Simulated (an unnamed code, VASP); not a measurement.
## Two plane-wave programs on Ru

```
Ru
1.0
     2.72003    0.00000    0.00000
    -1.36001    2.35561    0.00000
     0.00000    0.00000    4.29677
Ru
2
Direct
  0.33333 0.66667 0.29073
  0.66667 0.33333 0.70927
```

Change from the starting cell: mode 6 (250.8 1/cm) frozen in, largest displacement +0.175 Å.

Alike in both runs: task single point; functional PBE; k mesh 24 × 24 × 14; occupations gaussian, width 0.15 eV; no spin polarisation.

```csv
,VASP,unnamed code
version,VASP 6.6.1,unnamed code
potentials or method,"VASP PAW PBE potentials, release 64 (Ru_pv)","scalar-relativistic, plane waves, PAW"
plane-wave cutoff (eV),520,420
valence electrons in the cell,28,32
```

|  | VASP | unnamed code | unnamed code less VASP |
| --- | --- | --- | --- |
| gap on the k mesh at the Fermi level (eV) | none | none | - |
| pressure (GPa) | 22.7 | 22.2 | -0.52 |
| traceless stress, the component that is largest in VASP (GPa) | 18.78 | 18.48 | -0.301 |
| rms of the force components (eV/Å) | 3.247 | 3.188 | -0.0592 |

Atom by atom the forces differ by 0.059 eV/Å (rms over components). A gap of «none» marks a metal or a gap that the smearing closes. With one functional, cell and mesh, what is left measures potentials, basis and numerics. VASP's potentials hold 28 valence electrons a cell and the unnamed code's 32, so a difference there can come from the potentials and not from the codes.

How long it took:

|  | VASP | unnamed code |
| --- | --- | --- |
| wall time | not given | 8.3 s |
| run on | 1 core | 2 threads |
| processor | virtual AMD Turin | virtual AMD Turin (Zen 5) |
| launch command | `mpirun -np 1 vasp_std > vasp.out` | `dft run input.yaml --threads 2 --pin off --max-ram 5120MiB --backend cpu --events-out ev --progress --plain --runs-dir out` |

Each run was timed once on a host shared with other jobs, which can slow it. A time includes anything else that the run computed. The unnamed code was a development build.
